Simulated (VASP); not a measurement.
# PbO2 (I4mm) in VASP: single point with PBEsol

Aim: the single point of PbO2 with PBEsol.

Program: VASP 6.6.1. These are calculated values, not measurements. Logs are shortened: lines on timing, memory, paths and dates and some standing lists are left out, and cuts for length are marked.

### 1 The cell of the first run

Symmetry: I4mm, No. 107, tetragonal system. Conventional cell: a = 4.026 Å, b = 4.026 Å, c = 5.613 Å, α = 90.00°, β = 90.00°, γ = 90.00°. Pb (site symmetry 4mm) has 8 O at 2.38 to 2.53 Å within 3.1 Å. Within 3.1 Å of O (site symmetry 2mm) lie 4 Pb at 2.38 to 2.53 Å and 6 O at 2.81 to 2.85 Å.

### 2 Single point, PBEsol (strained and its atoms moved)

The input, INCAR:

```
PREC = Accurate
ENCUT = 520
EDIFF = 1E-6
ISMEAR = 0
SIGMA = 0.1
LREAL = F
LASPH = T
NELM = 100
ALGO = Normal
ISIF = 2
LWAVE = F
LCHARG = F
GGA = PS
NBANDS = 20
```

The input, KPOINTS:

```
Automatic mesh
0
Gamma
  12 12 12
```

The input, POSCAR:

```
PbO2
1.0
    0.0000000000      2.8470889704      2.8065590904
    2.8470889704      0.0000000000      2.8065590904
    2.8470889704      2.8470889704      0.0000000000
Pb O
1 2
Direct
   -0.0157018995     -0.0157018995      0.0157018995
    0.2578509498      0.2578509498      0.2421490502
    0.7578509498      0.7578509498      0.7421490502
```

Potentials or basis: VASP PAW PBE potentials, release 64 (Pb_d, O).

Started as:

```sh
$ cat potpaw_PBE.64/Pb_d/POTCAR potpaw_PBE.64/O/POTCAR > POTCAR
$ mpirun -np 1 vasp_std > vasp.out
```

OUTCAR:

```text
PREC = Accurate
   ENCUT = 520
   EDIFF = 1E-6
   ISMEAR = 0
   LREAL = F
   LASPH = T
   NELM = 100
   ISIF = 2
   GGA = PS

 ion  position               nearest neighbor table
   1  0.984  0.984  0.016-   3 2.38   3 2.38   2 2.38   2 2.38   3 2.53   2 2.53   3 2.53   2 2.53

   2  0.258  0.258  0.242-   1 2.38   1 2.38   1 2.53   1 2.53
   3  0.758  0.758  0.742-   1 2.38   1 2.38   1 2.53   1 2.53

  LATTYP: Found a body centered tetragonal cell.
 ALAT       =     4.0263918352
 C/A-ratio  =     1.3940814532

  Lattice vectors:

 A1 = (   0.0000000000,  -2.8470889704,  -2.8065590904)
 A2 = (   0.0000000000,   2.8470889704,  -2.8065590904)
 A3 = (   2.8470889704,   0.0000000000,   2.8065590904)

Analysis of symmetry for initial positions (statically):
=====================================================================
 Subroutine PRICEL returns:
 Original cell was already a primitive cell.

 Routine SETGRP: Setting up the symmetry group for a
 body centered tetragonal supercell.

 Subroutine GETGRP returns: Found  8 space group operations
 (whereof  8 operations were pure point group operations)
 out of a pool of 16 trial point group operations.

The static configuration has the point symmetry C_4v.

Analysis of symmetry for dynamics (positions and initial velocities):
=====================================================================
 Subroutine PRICEL returns:
 Original cell was already a primitive cell.

 Routine SETGRP: Setting up the symmetry group for a
 body centered tetragonal supercell.

 Subroutine GETGRP returns: Found  8 space group operations
 (whereof  8 operations were pure point group operations)
 out of a pool of 16 trial point group operations.

The dynamic configuration has the point symmetry C_4v.

 Subroutine INISYM returns: Found  8 space group operations
 (whereof  8 operations are pure point group operations),
 and found     1 'primitive' translations

----------------------------------------------------------------------------------------

                                     Primitive cell

  volume of cell :      45.4995

  direct lattice vectors                    reciprocal lattice vectors
     0.000000000  2.847088970  2.806559090    -0.175617975  0.175617975  0.178154097
     2.847088970  0.000000000  2.806559090     0.175617975 -0.175617975  0.178154097
     2.847088970  2.847088970  0.000000000     0.175617975  0.175617975 -0.178154097

[... 84 lines left out ...]
   NELM   =    100;   NELMIN=  2; NELMDL= -5     # of ELM steps
   EDIFF  = 0.1E-05   stopping-criterion for ELM
   LREAL  =      F    real-space projection
   EDIFFG = 0.1E-04   stopping-criterion for IOM
   NSW    =      0    number of steps for IOM
   IBRION =     -1    ionic relax: 0-MD 1-quasi-New 2-CG
   NFREE  =      0    steps in history (QN), initial steepest desc. (CG)
   ISIF   =      2    stress and relaxation
   ISYM   =      2    0-nonsym 1-usesym 2-fastsym
   POTIM  = 0.5000    time-step for ionic-motion
   TEBEG  =    0.0;   TEEND  =   0.0 temperature during run
   PSTRESS=    0.0 pullay stress
   NELECT =      26.0000    total number of electrons
   NUPDOWN=      -1.0000    fix difference up-down
   EMIN   =  10.00;   EMAX   =-10.00  energy-range for DOS
   EFERMI =   0.00;   METHOD = LEGACY
   ISMEAR =     0;   SIGMA  =   0.10  broadening in eV -4-tet -1-fermi 0-gaus
   EFERMI_NEDOS =   21; number of points for ismear=-14 and -15
   IALGO  =     38    algorithm
   IMIX   =      4    mixing-type and parameters
     AMIX     =   0.40;   BMIX     =  1.00
     AMIX_MAG =   1.60;   BMIX_MAG =  1.00
  volume/ion in A,a.u.               =      15.17       102.35
  Fermi-wavevector in a.u.,A,eV,Ry     =   1.358513  2.567218 25.110342  1.845558
  Thomas-Fermi vector in A             =   2.485340
   LORBIT       =      0    0 simple, 1 ext, 2 COOP (PROOUT), +10 PAW based schemes
   GGA     = PS    functional components
   LHFCALC =     F    Hartree Fock is set to
   AEXX    =    0.0000 exact exchange contribution
   IVDW    =     0    specifies the selected vdW correction
   LEPSILON=     F    determine dielectric tensor
   LRPA    =     F    only Hartree local field effects (RPA)
 non-spin polarized calculation
 Gauss-broadening in eV      SIGMA  =   0.10
  energy-cutoff  :      520.00
  volume of cell :       45.50
 maximum number of plane-waves:      1250
 NGX is ok and might be reduce to    30

 number of electron      25.9999997 magnetization

 Free energy of the ion-electron system (eV)
  ---------------------------------------------------
  ext. energy  EPLUGINS =         0.00000000
  ---------------------------------------------------
  free energy    TOTEN  =       -16.27808013 eV

  energy without entropy =      -16.27171977  energy(sigma->0) =      -16.27489995

 E-fermi :   3.7856     XC(G=0): -10.6548

 val. band max:        3.7655982795   @ k =  -0.4167   0.5000   0.0833
 cond. band min:       3.7886558370   @ k =  -0.1667   0.5000   0.3333
 fundamental gap:      0.0230575575
 Fermi energy:         3.7856388905

 k-point     1 :       0.0000    0.0000    0.0000
  band No.  band energies     occupation
      1     -13.6737      2.00000
      2     -12.0254      2.00000
      3     -11.7040      2.00000
      4     -11.7040      2.00000
      5     -11.5772      2.00000
      6     -11.5615      2.00000
[... 541 lines left out ...]
     19      17.9194      0.00000
     20      20.0101      0.00000

 [... further k-points ...]

------------------------ aborting loop because EDIFF is reached ----------------------------------------

  FORCE on cell =-STRESS in cart. coord.  units (eV):
  Direction    XX          YY          ZZ          XY          YZ          ZX
  --------------------------------------------------------------------------------------
  -------------------------------------------------------------------------------------
  Total       -5.0781796     -5.0781796     -4.3284541      0.0000000     -0.0000000     -0.0000000
  in kB     -178.8184717   -178.8184717   -152.4183065      0.0000000     -0.0000000     -0.0000000
  external PRESSURE =    -170.0184166 kB  Pullay stress =       0.0000000 kB

 VOLUME and BASIS-vectors are now :
 -----------------------------------------------------------------------------
  energy-cutoff  :      520.00
  volume of cell :       45.50
      direct lattice vectors                 reciprocal lattice vectors
     0.000000000  2.847088970  2.806559090    -0.175617975  0.175617975  0.178154097
     2.847088970  0.000000000  2.806559090     0.175617975 -0.175617975  0.178154097
     2.847088970  2.847088970  0.000000000     0.175617975  0.175617975 -0.178154097

 POSITION                                       TOTAL-FORCE (eV/Angst)
 -----------------------------------------------------------------------------------
      2.84709      2.84709      5.52498         0.000000      0.000000      0.297600
      1.42354      1.42354      1.44735         0.000000      0.000000     -0.148800
      4.27063      4.27063      4.25391        -0.000000     -0.000000     -0.148800
 -----------------------------------------------------------------------------------
    total drift:                                0.000001      0.000001     -0.000124

  FREE ENERGIE OF THE ION-ELECTRON SYSTEM (eV)
  ---------------------------------------------------
  free  energy   TOTEN  =       -16.2780801289 eV

  energy  without entropy=      -16.2717197689  energy(sigma->0) =      -16.27489995
```

stdout:

```text
POSCAR found type information on POSCAR PbO
 POSCAR found :  2 types and       3 ions
 scaLAPACK will be used
 -----------------------------------------------------------------------------
|                                                                             |
|                                                                             |
|     You enforced a specific xc type in the INCAR file but a different       |
|     I HOPE YOU KNOW WHAT YOU ARE DOING!                                     |
|                                                                             |
 -----------------------------------------------------------------------------

 LDA part: xc-table for (Slater+PW92), standard interpolation
 POSCAR, INCAR and KPOINTS ok, starting setup
 FFT: planning ... GRIDC
 FFT: planning ... GRID_SOFT
 FFT: planning ... GRID
 WAVECAR not read
 entering main loop
```

Run time: 61 s. Hardware: 1 thread of Intel Xeon 6975P-C (Granite Rapids), shared host; peak memory 0.27 GiB.

What came out:

```
Free energy            : -16.2781 eV
Pressure               : -17.0 GPa
Largest force          : 0.298 eV/Å
Band gap on the k mesh : zero (bands 13 and 14 overlap by 0.83 eV)
```

Forces in eV/Å, atoms in the order of the input:
```
Pb   0.000  0.000  0.298
O    0.000  0.000 -0.149
O    0.000  0.000 -0.149
```

Levels at points of the mesh, in eV from the Fermi level:
| k point | band 11 | band 12 | band 13 | band 14 | band 15 | band 16 |
| --- | --- | --- | --- | --- | --- | --- |
| (0.00, 0.00, 0.00) | -1.75 | -0.97 | -0.97 | -0.81 | 6.34 | 6.54 |
| (0.50, 0.00, 0.00) | -2.23 | -1.20 | -1.19 | 1.79 | 6.38 | 8.36 |
| (0.50, 0.50, 0.00) | -0.15 | -0.15 | -0.04 | 0.89 | 5.20 | 8.99 |
| (0.50, 0.00, 0.50) | -0.28 | -0.07 | -0.04 | 1.08 | 5.31 | 8.76 |

Caveat: the cell differs from its parent crystal (strained and its atoms moved); the cell stands under tension; the PAW data sets were made with another functional, which shifts forces and pressure a little; spin-orbit coupling is left out, which moves the levels of the heavy elements.

The gap in the log of VASP goes by the Fermi energy; the results here count the filled bands.